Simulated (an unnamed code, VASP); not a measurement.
**Y: VASP beside the unnamed code**

```
Y
1.0
     5.70005    0.00000    0.00000
    -2.85002    4.93639    0.00000
     0.00000    0.00000    3.56280
Y
3
Cartesian
  5.7000 0.0000 0.0000
  0.0000 3.2909 1.7814
  2.8500 1.6455 1.7814
```

Alike in both runs: functional BLYP; k mesh 7 × 7 × 9; occupations fermi-dirac, width 0.1 eV; no spin polarisation.

The unnamed code relaxed the structure, and its values are those at the end. VASP's run is a single point on that final structure, the one shown.

```csv
,VASP,unnamed code
version,VASP 6.6.1,unnamed code
potentials or method,"VASP PAW PBE potentials, release 64 (Y_sv)","plane waves (420 eV) with PAW, scalar-relativistic"
plane-wave cutoff (eV),520,420
valence electrons in the cell,33,33
```

```tsv
	VASP	unnamed code	unnamed code less VASP
pressure (GPa)	0.0	0.0	+0.04
```

VASP's potentials were made for PBE, not for BLYP.

Cost of the runs:

- unnamed code: 4.1 s of wall time on 2 threads of an Intel Xeon 6975P-C (Granite Rapids).

Each run was timed once on a host shared with other jobs, which can slow it. The unnamed code's time covers its whole relaxation, of 4 steps. The unnamed code was a development build.
